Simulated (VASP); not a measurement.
# CaO (Fm-3m) in VASP: a series of runs

Runs on CaO. Level: LDA. Tasks: single point, relaxation of cell and atoms.

Everything below comes from runs of VASP 6.6.1. Logs are shortened: lines on timing, memory, paths and dates and some standing lists are left out, and cuts for length are marked.

## (1) The cell of the first run

The structure is cubic, space group Fm-3m (No. 225). The conventional cell has a = 4.708 Å, b = 4.708 Å, c = 4.708 Å, α = 90.00°, β = 90.00°, γ = 90.00°. Ca (site symmetry m-3m) has 6 O at 2.35 Å within 3.1 Å. O (site symmetry m-3m) has 6 Ca at 2.35 Å within 3.1 Å.

## (2) Single point, LDA

INCAR

```
  PREC = Accurate
  ENCUT = 520
  EDIFF = 1E-6
  ISMEAR = 0
  SIGMA = 0.02
  LREAL = False
  LASPH = True
  NELM = 60
  ALGO = Normal
  ISIF = 2
  LWAVE = False
  LCHARG = False
  NBANDS = 15
```

KPOINTS

```
regular mesh
0
Gamma
  8 8 8
```

POSCAR

```
CaO
1.0
    0.0000000000      2.3539509275      2.3539509275
    2.3539509275      0.0000000000      2.3539509275
    2.3539509275      2.3539509275      0.0000000000
Ca O
1 1
Direct
    0.0000000000      0.0000000000      0.0000000000
    0.5000000000      0.5000000000      0.5000000000
```

Potentials or basis: VASP PAW LDA potentials, release 64 (Ca_sv, O).

Started as:

```console
cat potpaw_LDA.64/Ca_sv/POTCAR potpaw_LDA.64/O/POTCAR > POTCAR
mpirun -np 1 vasp_std > vasp.out
```

OUTCAR:

```text
PREC = Accurate
   ENCUT = 520
   EDIFF = 1E-6
   ISMEAR = 0
   LREAL = False
   LASPH = True
   NELM = 60
   ISIF = 2

 ion  position               nearest neighbor table
   1  0.000  0.000  0.000-   2 2.35   2 2.35   2 2.35   2 2.35   2 2.35   2 2.35
   2  0.500  0.500  0.500-   1 2.35   1 2.35   1 2.35   1 2.35   1 2.35   1 2.35

  LATTYP: Found a face centered cubic cell.
 ALAT       =     4.7079018550

  Lattice vectors:

 A1 = (   0.0000000000,   2.3539509275,   2.3539509275)
 A2 = (   2.3539509275,   0.0000000000,   2.3539509275)
 A3 = (   2.3539509275,   2.3539509275,   0.0000000000)

Analysis of symmetry for initial positions (statically):
=====================================================================
 Subroutine PRICEL returns:
 Original cell was already a primitive cell.

 Routine SETGRP: Setting up the symmetry group for a
 face centered cubic supercell.

 Subroutine GETGRP returns: Found 48 space group operations
 (whereof 48 operations were pure point group operations)
 out of a pool of 48 trial point group operations.

The static configuration has the point symmetry O_h .

Analysis of symmetry for dynamics (positions and initial velocities):
=====================================================================
 Subroutine PRICEL returns:
 Original cell was already a primitive cell.

 Routine SETGRP: Setting up the symmetry group for a
 face centered cubic supercell.

 Subroutine GETGRP returns: Found 48 space group operations
 (whereof 48 operations were pure point group operations)
 out of a pool of 48 trial point group operations.

The dynamic configuration has the point symmetry O_h .

 Subroutine INISYM returns: Found 48 space group operations
 (whereof 48 operations are pure point group operations),
 and found     1 'primitive' translations

----------------------------------------------------------------------------------------

                                     Primitive cell

  volume of cell :      26.0869

  direct lattice vectors                    reciprocal lattice vectors
     0.000000000  2.353950928  2.353950928    -0.212408846  0.212408846  0.212408846
     2.353950928  0.000000000  2.353950928     0.212408846 -0.212408846  0.212408846
     2.353950928  2.353950928  0.000000000     0.212408846  0.212408846 -0.212408846

  length of vectors
     3.328989327  3.328989327  3.328989327     0.367902913  0.367902913  0.367902913

  position of ions in fractional coordinates (direct lattice)
     0.000000000  0.000000000  0.000000000
     0.500000000  0.500000000  0.500000000

  ion indices of the primitive-cell ions
   primitive index   ion index
                 1           1
                 2           2

----------------------------------------------------------------------------------------

 KPOINTS: regular mesh

Automatic generation of k-mesh.
 Grid dimensions read from file:
 generate k-points for:    8    8    8

 Generating k-lattice:

  Cartesian coordinates                     Fractional coordinates (reciprocal lattice)
    -0.026551106  0.026551106  0.026551106     0.125000000  0.000000000  0.000000000
     0.026551106 -0.026551106  0.026551106     0.000000000  0.125000000  0.000000000
     0.026551106  0.026551106 -0.026551106     0.000000000  0.000000000  0.125000000

  Length of vectors
     0.045987864  0.045987864  0.045987864

  Shift w.r.t. Gamma in fractional coordinates (k-lattice)
     0.000000000  0.000000000  0.000000000

 Subroutine IBZKPT returns following result:
 ===========================================

 Found     29 irreducible k-points:

 Following reciprocal coordinates:
            Coordinates               Weight
  0.000000  0.000000  0.000000      1.000000
  0.125000  0.000000  0.000000      8.000000
  0.250000  0.000000  0.000000      8.000000
  0.375000  0.000000  0.000000      8.000000
  0.500000  0.000000  0.000000      4.000000
  0.125000  0.125000  0.000000      6.000000
[... 16 lines left out ...]
  0.500000  0.250000  0.125000     48.000000
 -0.375000  0.250000  0.125000     24.000000
 [... further k-points ...]
   k-points           NKPTS =     29   k-points in BZ     NKDIM =     29   number of bands    NBANDS=     15
   number of dos      NEDOS =    301   number of ions     NIONS =      2
   total plane-waves  NPLWV =  21952
   dimension x,y,z NGX =    28 NGY =   28 NGZ =   28
   dimension x,y,z NGXF=    56 NGYF=   56 NGZF=   56
   ions per type =               1   1
   NGX,Y,Z   is equivalent  to a cutoff of  13.98, 13.98, 13.98 a.u.
   NGXF,Y,Z  is equivalent  to a cutoff of  27.97, 27.97, 27.97 a.u.
 SYSTEM =  unknown system
   PREC   = accura    normal or accurate (medium, high low for compatibility)
   ISTART =      0    job   : 0-new  1-cont  2-samecut
   ICHARG =      2    charge: 1-file 2-atom 10-const
   ISPIN  =      1    spin polarized calculation?
   LNONCOLLINEAR =      F non collinear calculations
   LSORBIT =      F    spin-orbit coupling
   LASPH  =      T    aspherical Exc in radial PAW
   ENCUT  =  520.0 eV  38.22 Ry    6.18 a.u.   6.19  6.19  6.19*2*pi/ulx,y,z
   NELM   =     60;   NELMIN=  2; NELMDL= -5     # of ELM steps
   EDIFF  = 0.1E-05   stopping-criterion for ELM
   LREAL  =      F    real-space projection
   EDIFFG = 0.1E-04   stopping-criterion for IOM
   NSW    =      0    number of steps for IOM
   IBRION =     -1    ionic relax: 0-MD 1-quasi-New 2-CG
   NFREE  =      0    steps in history (QN), initial steepest desc. (CG)
   ISIF   =      2    stress and relaxation
   ISYM   =      2    0-nonsym 1-usesym 2-fastsym
   POTIM  = 0.5000    time-step for ionic-motion
   TEBEG  =    0.0;   TEEND  =   0.0 temperature during run
   PSTRESS=    0.0 pullay stress
   NELECT =      16.0000    total number of electrons
   NUPDOWN=      -1.0000    fix difference up-down
   EMIN   =  10.00;   EMAX   =-10.00  energy-range for DOS
   EFERMI =   0.00;   METHOD = LEGACY
   ISMEAR =     0;   SIGMA  =   0.02  broadening in eV -4-tet -1-fermi 0-gaus
   EFERMI_NEDOS =   21; number of points for ismear=-14 and -15
   IALGO  =     38    algorithm
   IMIX   =      4    mixing-type and parameters
     AMIX     =   0.40;   BMIX     =  1.00
     AMIX_MAG =   1.60;   BMIX_MAG =  1.00
  volume/ion in A,a.u.               =      13.04        88.02
  Fermi-wavevector in a.u.,A,eV,Ry     =   1.390937  2.628490 26.323265  1.934705
  Thomas-Fermi vector in A             =   2.514824
   LORBIT       =      0    0 simple, 1 ext, 2 COOP (PROOUT), +10 PAW based schemes
   GGA     = CA    functional components
   LHFCALC =     F    Hartree Fock is set to
   AEXX    =    0.0000 exact exchange contribution
   IVDW    =     0    specifies the selected vdW correction
   LEPSILON=     F    determine dielectric tensor
   LRPA    =     F    only Hartree local field effects (RPA)
 non-spin polarized calculation
 Gauss-broadening in eV      SIGMA  =   0.02
  energy-cutoff  :      520.00
  volume of cell :       26.09
 maximum number of plane-waves:       725
 NGX is ok and might be reduce to    28

 number of electron      15.9999999 magnetization

 Free energy of the ion-electron system (eV)
  ---------------------------------------------------
  ext. energy  EPLUGINS =         0.00000000
  ---------------------------------------------------
  free energy    TOTEN  =       -14.22038494 eV

  energy without entropy =      -14.22038494  energy(sigma->0) =      -14.22038494

 E-fermi :   2.6048     XC(G=0): -11.3378

 val. band max:        2.3866015815   @ k =   0.0000   0.0000   0.0000
 cond. band min:       5.8052177515   @ k =   0.5000   0.5000   0.0000
 fundamental gap:      3.4186161700
 Fermi energy:         2.6047815077

 k-point     1 :       0.0000    0.0000    0.0000
  band No.  band energies     occupation
      1     -34.4374      2.00000
      2     -15.4299      2.00000
      3     -15.4299      2.00000
      4     -15.4299      2.00000
      5     -12.9443      2.00000
      6       2.3866      2.00000
      7       2.3866      2.00000
      8       2.3866      2.00000
      9       7.4689      0.00000
     10       8.6343      0.00000
     11       8.6343      0.00000
     12       8.6343      0.00000
     13      10.3101      0.00000
     14      10.3101      0.00000
     15      17.5647      0.00000

 k-point     2 :       0.1250    0.0000    0.0000
  band No.  band energies     occupation
      1     -34.4161      2.00000
      2     -15.7343      2.00000
      3     -15.4398      2.00000
      4     -15.4398      2.00000
      5     -12.6323      2.00000
      6       1.8150      2.00000
      7       2.1441      2.00000
      8       2.1441      2.00000
      9       8.1617      0.00000
     10       8.6015      0.00000
     11       8.9271      0.00000
     12       8.9271      0.00000
     13      10.7268      0.00000
     14      10.7268      0.00000
     15      18.2569      0.00000

 k-point     3 :       0.2500    0.0000    0.0000
  band No.  band energies     occupation
      1     -34.3643      2.00000
      2     -16.2971      2.00000
      3     -15.4633      2.00000
      4     -15.4633      2.00000
      5     -12.0491      2.00000
      6       0.7330      2.00000
      7       1.6309      2.00000
      8       1.6309      2.00000
      9       8.6932      0.00000
     10       9.6495      0.00000
     11       9.6986      0.00000
     12       9.6986      0.00000
     13      11.7220      0.00000
     14      11.7220      0.00000
     15      18.8510      0.00000

 k-point     4 :       0.3750    0.0000    0.0000
  band No.  band energies     occupation
      1     -34.3118      2.00000
      2     -16.7416      2.00000
      3     -15.4865      2.00000
      4     -15.4865      2.00000
      5     -11.5792      2.00000
      6      -0.1462      2.00000
      7       1.1901      2.00000
      8       1.1901      2.00000
      9       9.2207      0.00000
     10      10.6025      0.00000
     11      10.6025      0.00000
     12      10.8411      0.00000
     13      12.8014      0.00000
     14      12.8014      0.00000
     15      17.8627      0.00000
[... 307 lines left out ...]
 k-point    22 :       0.3750    0.2500    0.1250
  band No.  band energies     occupation
      1     -34.3266      2.00000
      2     -16.3442      2.00000
      3     -15.6385      2.00000
      4     -15.5102      2.00000
      5     -12.0060      2.00000
      6       0.4213      2.00000
      7       1.5134      2.00000
      8       1.8407      2.00000
      9       7.7106      0.00000
     10       9.8450      0.00000
     11      10.4708      0.00000
     12      10.8581      0.00000
     13      11.7078      0.00000
     14      13.0308      0.00000
     15      19.4003      0.00000

 k-point    23 :       0.5000    0.2500    0.1250
  band No.  band energies     occupation
      1     -34.2850      2.00000
      2     -16.5383      2.00000
      3     -15.7233      2.00000
      4     -15.5590      2.00000
      5     -11.8374      2.00000
      6       0.2389      2.00000
      7       1.1972      2.00000
      8       1.4867      2.00000
      9       8.2796      0.00000
     10      10.1394      0.00000
     11      11.1388      0.00000
     12      11.3342      0.00000
     13      12.7819      0.00000
     14      14.0014      0.00000
     15      17.7777      0.00000

 k-point    24 :      -0.3750    0.2500    0.1250
  band No.  band energies     occupation
      1     -34.2676      2.00000
      2     -16.6163      2.00000
      3     -15.7428      2.00000
      4     -15.5927      2.00000
      5     -11.7739      2.00000
      6       0.1843      2.00000
      7       1.1761      2.00000
      8       1.2171      2.00000
      9       9.2663      0.00000
     10       9.3363      0.00000
     11      11.4694      0.00000
     12      11.7766      0.00000
     13      13.1018      0.00000
     14      14.8176      0.00000
     15      16.8725      0.00000

 [... further k-points ...]
[... 5 lines left out ...]
  --------------------------------------------------------------------------------------
  -------------------------------------------------------------------------------------
  Total        0.1610220      0.1610220      0.1610220      0.0000000      0.0000000      0.0000000
  in kB        9.8894859      9.8894859      9.8894859      0.0000000      0.0000000      0.0000000
  external PRESSURE =       9.8894859 kB  Pullay stress =       0.0000000 kB

 VOLUME and BASIS-vectors are now :
 -----------------------------------------------------------------------------
  energy-cutoff  :      520.00
  volume of cell :       26.09
      direct lattice vectors                 reciprocal lattice vectors
     0.000000000  2.353950928  2.353950928    -0.212408846  0.212408846  0.212408846
     2.353950928  0.000000000  2.353950928     0.212408846 -0.212408846  0.212408846
     2.353950928  2.353950928  0.000000000     0.212408846  0.212408846 -0.212408846

 POSITION                                       TOTAL-FORCE (eV/Angst)
 -----------------------------------------------------------------------------------
      0.00000      0.00000      0.00000         0.000000      0.000000     -0.000000
      2.35395      2.35395      2.35395         0.000000     -0.000000      0.000000
 -----------------------------------------------------------------------------------
    total drift:                                0.000000      0.000000      0.000000

  FREE ENERGIE OF THE ION-ELECTRON SYSTEM (eV)
  ---------------------------------------------------
  free  energy   TOTEN  =       -14.2203849405 eV

  energy  without entropy=      -14.2203849405  energy(sigma->0) =      -14.22038494
```

Wall time 11 s (1 thread of Intel Xeon Platinum 8488C (Sapphire Rapids), shared host); peak memory 0.15 GiB.

What came out:

* Free energy: -14.2204 eV
* Pressure: 1.0 GPa
* Band gap on the k mesh: 3.42 eV (least direct gap 3.78 eV)

## (3) Relaxation of cell and atoms, LDA

This run uses another cell than the first one, of 13.94 Å³/atom.

INCAR

```
SYSTEM = CaO
PREC = Accurate ; ENCUT = 600
EDIFF = 1E-6 ; ISMEAR = 0
SIGMA = 0.02 ; LREAL = .FALSE.
LASPH = .TRUE. ; NELM = 60
ALGO = Normal ; ISIF = 3
LWAVE = .FALSE. ; LCHARG = .FALSE.
GGA = CA ; IBRION = 2
NSW = 100 ; EDIFFG = -0.005
```

KPOINTS

```
regular mesh
0
G
  8 8 8
  0 0 0
```

POSCAR

```
CaO
1.0
    0.0000000000      2.4065000000      2.4065000000
    2.4065000000      0.0000000000      2.4065000000
    2.4065000000      2.4065000000      0.0000000000
Ca O
1 1
Direct
    0.0000000000      0.0000000000      0.0000000000
    0.5000000000      0.5000000000      0.5000000000
```

Potentials or basis: VASP PAW LDA potentials, release 64 (Ca_sv, O).

Started as:

```console
cat potpaw_LDA.64/Ca_sv/POTCAR potpaw_LDA.64/O/POTCAR > POTCAR
mpirun -np 1 vasp_std > vasp.out
```

It took 21 s on 1 thread of Intel Xeon Platinum 8488C (Sapphire Rapids), shared host; peak memory 0.16 GiB.

The run converged. Its results:

```yaml
Free_energy: -14.2267 eV
Relaxed_volume: 13.12 Å³/atom
Relaxed_cell: a = 3.336 Å, b = 3.336 Å, c = 3.336 Å, α = 60.00°, β = 60.00°, γ = 60.00°
Space_group_after_relaxing_to_0.1_Å: Fm-3m (No. 225)
Energy_gained_by_relaxing: 18.1 meV/atom
Ionic_steps: 3
Pressure_after_relaxing: 0.0 GPa
Band_gap_on_the_k_mesh: 3.43 eV (least direct gap 3.79 eV)
```

Step by step:
| step | energy change (eV) | largest force (eV/Å) | pressure (GPa) | volume (Å³) |
| --- | --- | --- | --- | --- |
| 1 | 0.0000 | 0.0000 | -6.78 | 27.87 |
| 2 | -0.0287 | 0.0000 | 3.62 | 25.56 |
| 3 | -0.0363 | 0.0000 | -0.01 | 26.25 |

Final structure:
```xyz
2
Lattice="0.0000 2.3588 2.3588 2.3588 0.0000 2.3588 2.3588 2.3588 0.0000" Properties=species:S:1:pos:R:3 pbc="T T T"
Ca    0.0000    0.0000    0.0000
O     2.3588    2.3588    2.3588
```

Levels at points of the mesh, in eV from the valence-band top:
| k point | band 6 | band 7 | band 8 | band 9 | band 10 | band 11 |
| --- | --- | --- | --- | --- | --- | --- |
| (0.00, 0.00, 0.00) | 0.00 | 0.00 | 0.00 | 5.03 | 6.24 | 6.24 |
| (0.50, 0.00, 0.00) | -2.85 | -1.35 | -1.35 | 7.22 | 8.61 | 8.61 |
| (0.50, 0.50, 0.00) | -1.27 | -0.36 | -0.36 | 3.43 | 8.44 | 9.20 |

A k mesh can miss the band edges. Zero-point motion and thermal expansion aren't in these numbers.
